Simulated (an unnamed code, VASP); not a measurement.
# ZrS: VASP beside the unnamed code

```
Zr S
1.0
     0.00000    2.55913    2.55913
     2.55913    0.00000    2.55913
     2.55913    2.55913    0.00000
Zr S
1 1
Direct
  0.00000 0.00000 0.00000
  0.50000 0.50000 0.50000
```

Alike in both runs: task single point; functional r2SCAN; k mesh 14 × 14 × 14; occupations gaussian, width 0.1 eV; no spin polarisation.

|  | VASP | unnamed code |
| --- | --- | --- |
| version | VASP 6.6.1 | unnamed code |
| potentials or method | VASP PAW PBE potentials, release 64 (Zr_sv, S), cutoff 520 eV | scalar-relativistic, plane waves, PAW |
| valence electrons in the cell | 18 | 18 |

```csv
,VASP,unnamed code,unnamed code less VASP
gap on the k mesh at the Fermi level (eV),none,none,-
pressure (GPa),9.9,9.9,+0.01
```

VASP's potentials were made for PBE, not for r2SCAN. A gap of «none» marks a metal or a gap that the smearing closes.

Cost of the runs:

- unnamed code: 4.8 s of wall time on 1 thread of an Intel Xeon Platinum 8559C (Emerald Rapids), started by `dft run input.yaml --threads 1 --pin off --max-ram 2560MiB --backend cpu --events-out ev --progress --plain --runs-dir out`.

Each time is that of a single run on a shared host, so it is rough. A run may also have computed things that aren't shown. The unnamed code was a development build.
